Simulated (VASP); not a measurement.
Here is a VASP 6.6.1 calculation.

INCAR

```
ALGO = Normal
EDIFF = 1E-6
ENCUT = 520
GGA = PE
ISIF = 2
ISMEAR = -1
ISPIN = 2
LASPH = True
LCHARG = False
LMAXMIX = 4
LORBIT = 11
LREAL = Auto
LWAVE = False
MAGMOM = 0 0 0 0 0 0 0 0 0.05 0.04 0.08 0.04 0.07 0.05 0.04 0.13 0 0 0 0 0 0 0 0 0 0 -0.01 0 0 0 0.01 0 0 0 -0.01 0 -0.01 0 0 -0.01 0
NBANDS = 172
NELM = 150
NUPDOWN = 1.0
PREC = Accurate
SIGMA = 0.01
```

File KPOINTS:

```
Automatic mesh
0
Gamma
  1 1 1
  0.25 0.25 0.25
```

File POSCAR:

```
Li8Nb8CuO24
1.0
    2.5949501400      1.4981951600      4.6722232500
   -5.1899002700      2.9963903200      9.3444465000
    0.0000000000     -5.9927806400      9.3444465000
Li Nb O Cu
8 8 24 1
Direct
    0.6814646254      0.3595241966      0.3204196752
    0.2189495394      0.1141713919      0.1108509111
    0.7206916155      0.3681382511      0.8564544392
    0.2304677002      0.1134135841      0.6082570309
    0.7168818991      0.8622126730      0.3624453871
    0.2240420058      0.6133957627      0.1086021354
    0.7177864462      0.8625366204      0.8610678197
    0.2357554348      0.6201442091      0.6142822469
    1.0225411035      0.5154147557      0.4972849994
    0.4952061583      0.2490703525      0.2465156914
    0.9946612454      0.5119652016      0.9976012134
    0.4918979978      0.2556214396      0.7641200441
    0.9908814952      1.0065299530      0.5008800836
    0.5005828317      0.7643943588      0.2487832815
    1.0140600701      1.0040956569      0.9948692859
    0.4920911823      0.7549122100      0.7538317415
    0.2819219125      0.3243533052      0.4399727451
    0.6422621410      0.4426919812      0.1283619482
    0.8802568666      0.1403145805      0.3186402010
    0.3881765032      0.0686139719      0.3875415336
    0.7708886251      0.1926014940      0.0687750619
    0.1195544494      0.3862490088      0.2034609244
    0.2846153325      0.3187628877      0.9465437975
    0.6544109918      0.4478964477      0.6411260801
    0.9044930160      0.1382641749      0.8161574381
    0.3900680411      0.0696618623      0.8932678339
    0.7794840216      0.1815825203      0.5807972131
    0.1522036546      0.3895448447      0.6960915861
    0.2820845061      0.8233278110      0.4411121120
    0.6510613153      0.9429479174      0.1319185485
    0.9041894028      0.6465520035      0.3177185127
    0.4190346836      0.5621216130      0.3908890773
    0.7765892333      0.6884815033      0.0748611654
    0.1439568442      0.8886328432      0.1949711439
    0.2873088450      0.8186928277      0.9430458621
    0.6383584860      0.9442600412      0.6363605595
    0.8944028157      0.6405534864      0.8169792171
    0.3879779277      0.5693884707      0.8909317854
    0.7842083518      0.6944795439      0.5720282697
    0.1415830068      0.8827801316      0.6948667182
    0.8200961352      0.3897482564      0.4486900363
```

Potentials or basis: VASP PAW PBE potentials, release 64 (Li_sv, Nb_sv, O, Cu).

The run is started by

```sh
$ cat potpaw_PBE.64/Li_sv/POTCAR potpaw_PBE.64/Nb_sv/POTCAR potpaw_PBE.64/O/POTCAR potpaw_PBE.64/Cu/POTCAR > POTCAR
$ mpirun -np 1 vasp_std > vasp.out
```

Task: What does it give for the largest force?

Result: 0.054 eV/Å.

Forces on the atoms (eV/Å):
```
Li   0.009 -0.016  0.029
Li  -0.001 -0.005 -0.001
Li   0.003  0.007 -0.004
Li  -0.005  0.006 -0.003
Li   0.005  0.002 -0.002
Li   0.003  0.004 -0.005
Li   0.000  0.003 -0.006
Li   0.003 -0.003 -0.014
Nb   0.009 -0.020  0.040
Nb  -0.004  0.014  0.023
Nb   0.012 -0.007  0.023
Nb   0.002 -0.001  0.014
Nb  -0.010 -0.002  0.028
Nb   0.007  0.003  0.014
Nb  -0.001 -0.006  0.023
Nb   0.020  0.004  0.020
O   -0.005  0.002  0.001
O    0.006  0.023 -0.021
O    0.003 -0.013 -0.005
O   -0.014 -0.009 -0.013
O    0.011 -0.004 -0.010
O    0.002  0.017 -0.013
O   -0.008  0.013 -0.009
O    0.013 -0.013  0.018
O   -0.013 -0.004 -0.009
O   -0.013 -0.001 -0.003
O    0.020 -0.041 -0.029
O    0.010  0.012  0.002
O   -0.013  0.010  0.004
O    0.014  0.003 -0.008
O   -0.014  0.003 -0.005
O   -0.028  0.000 -0.017
O    0.013 -0.006 -0.013
O   -0.001  0.015 -0.012
O   -0.003  0.010 -0.009
O    0.013 -0.008 -0.006
O   -0.013 -0.014 -0.007
O   -0.020  0.007 -0.006
O   -0.001 -0.022 -0.001
O   -0.004  0.008 -0.003
Cu  -0.008  0.029 -0.003
```

Caveat: the k points lie up to 1.47 Å⁻¹ apart; the total moment is fixed, so each spin has its own Fermi level.

The PBE single point behind this (41 atoms in its input) took 7.7 min of wall time on one MPI rank of Intel Xeon Platinum 8488C (Sapphire Rapids). The host was shared with other jobs.
